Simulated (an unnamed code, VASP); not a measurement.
**BiTe: VASP beside the unnamed code**

File INCAR:

```
SYSTEM = BiTe
ALGO = Normal ; EDIFF = 1E-7
ENCUT = 520 ; GGA = PE
ISIF = 2 ; ISMEAR = 0
LASPH = .True. ; LCHARG = .False.
LREAL = .False. ; LWAVE = .False.
NBANDS = 18 ; NELM = 100
PREC = Accurate ; SIGMA = 0.05
```

File KPOINTS:

```
k-points
0
Gamma
  6 6 6
  0 0 0
```

The input POSCAR:

```
BiTe
1.0
    0.0000000000      3.6172044172      3.6172044172
    3.6172044172      0.0000000000      3.6172044172
    3.6172044172      3.6172044172      0.0000000000
Bi Te
1 1
Direct
    0.0000000000      0.0000000000      0.0000000000
    0.2500000000      0.2500000000      0.2500000000
```

Input for the unnamed code:

```yaml
crystal:
  lattice:
    - [0.0, 3.6172044172, 3.6172044172]
    - [3.6172044172, 0.0, 3.6172044172]
    - [3.6172044172, 3.6172044172, 0.0]
  atoms:
    - { symbol: Bi, position: [0.0, 0.0, 0.0] }
    - { symbol: Te, position: [0.25, 0.25, 0.25] }
basis:
  ecutwfc: 420
  ecutrho_ratio: 4
kpoints:
  mp_grid: { grid: [6, 6, 6] }
hamiltonian:
  xc: pbe
scf:
  occupations: { method: gaussian, width: 0.05 }
output:
  forces: true
  stress: true
  eigenvalues: true
```

Alike in both runs: task single point; functional PBE; k mesh 6 × 6 × 6; occupations gaussian, width 0.05 eV; no spin polarisation.

|  | VASP | unnamed code |
| --- | --- | --- |
| version | VASP 6.6.1 | unnamed code |
| potentials or method | VASP PAW PBE potentials, release 64 (Bi_d, Te) | scalar-relativistic, plane waves, PAW |
| plane-wave cutoff (eV) | 520 | 420 |
| valence electrons in the cell | 21 | 31 |

```tsv
	VASP	unnamed code	unnamed code less VASP
gap on the k mesh at the Fermi level (eV)	none	none	-
pressure (GPa)	-0.1	-0.1	+0.03
```

A gap of «none» marks a metal or a gap that the smearing closes. With one functional, cell and mesh, what is left measures potentials, basis and numerics. VASP's potentials hold 21 valence electrons a cell and the unnamed code's 31, so a difference there can come from the potentials and not from the codes.

Spin-orbit coupling is off throughout.

How long it took:

|  | VASP | unnamed code |
| --- | --- | --- |
| wall time | not given | 1.6 s |
| run on | 1 core | 2 threads |
| processor | Intel Xeon Platinum 8488C (Sapphire Rapids) | Arm Neoverse V1 |
| launch command | `mpirun -np 1 vasp_std > vasp.out` | `dft run input.yaml --threads 2 --pin off --max-ram 2662MiB --backend cpu --events-out ev --progress --plain --runs-dir out` |

Each run was timed once on a shared host, so it is rough. A time includes anything else that the run computed. The unnamed code was a development build.
